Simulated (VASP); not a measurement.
Set up this calculation in VASP 6.6.1, as the native input.

```
Task                   : single point
Functional             : r2SCAN
Potentials or basis    : VASP PAW PBE potentials, release 64 (Al, N)
Cutoff                 : 660 eV
k mesh                 : 15 × 15 × 15
Occupations            : fermi-dirac, width 0.08 eV
Spin                   : no spin polarisation
Dipole correction      : no
Further INCAR settings : ALGO = Normal; EDIFF = 1e-06; NBANDS = 11
```

Crystal: AlN (zincblende type).

```
Al N
1.0
     0.00000    2.02826    2.02826
     2.02826    0.00000    2.02826
     2.02826    2.02826    0.00000
Al N
1 1
Direct
  0.00000 0.00000 0.00000
  0.25000 0.25000 0.25000
```

These files were run (other wordings do the same):

POSCAR

```
AlN
1.0
    0.0000000000      2.0282638881      2.0282638881
    2.0282638881      0.0000000000      2.0282638881
    2.0282638881      2.0282638881      0.0000000000
Al N
1 1
Direct
    0.0000000000      0.0000000000      0.0000000000
    0.2500000000      0.2500000000      0.2500000000
```

INCAR.step1

```
SYSTEM = AlN
PREC = Accurate
ENCUT = 660
ISMEAR = -1
SIGMA = 0.08
LREAL = .False.
LASPH = .True.
NELM = 120
NBANDS = 11
GGA = PE
ALGO = Normal
EDIFF = 1E-5
LWAVE = .True.
LCHARG = .False.
GGA_COMPAT = .False.
```

INCAR.step2

```
SYSTEM = AlN
PREC = Accurate
ENCUT = 660
EDIFF = 1E-6
ISMEAR = -1
SIGMA = 0.08
LREAL = .False.
LASPH = .True.
NELM = 120
ALGO = Normal
ISIF = 2
LWAVE = .False.
LCHARG = .False.
METAGGA = R2SCAN
LMIXTAU = .True.
NBANDS = 11
ISTART = 1
GGA_COMPAT = .False.
```

KPOINTS

```
Automatic mesh
0
Gamma
  15 15 15
  0 0 0
```

Potentials or basis: VASP PAW PBE potentials, release 64 (Al, N).

Run with:

```bash
$ cat potpaw_PBE.64/Al/POTCAR potpaw_PBE.64/N/POTCAR > POTCAR
$ cp INCAR.step1 INCAR
$ mpirun -np 1 vasp_std > vasp.out
$ cp INCAR.step2 INCAR
$ mpirun -np 1 vasp_std > vasp.out
```

It gave:

```json
{
 "Pressure": "72.2 GPa",
 "Band gap on the k mesh": "4.14 eV (least direct gap 6.16 eV)"
}
```

Caveat: the cell stands under pressure; the PAW data sets were made with another functional, which shifts forces and pressure a little; an odd mesh through Γ misses points on the zone boundary, where band edges can lie.

Run time: 72 s on 1 thread of Intel(R) Xeon(R) Processor (Emerald Rapids), on a shared host, peak memory 0.16 GiB.
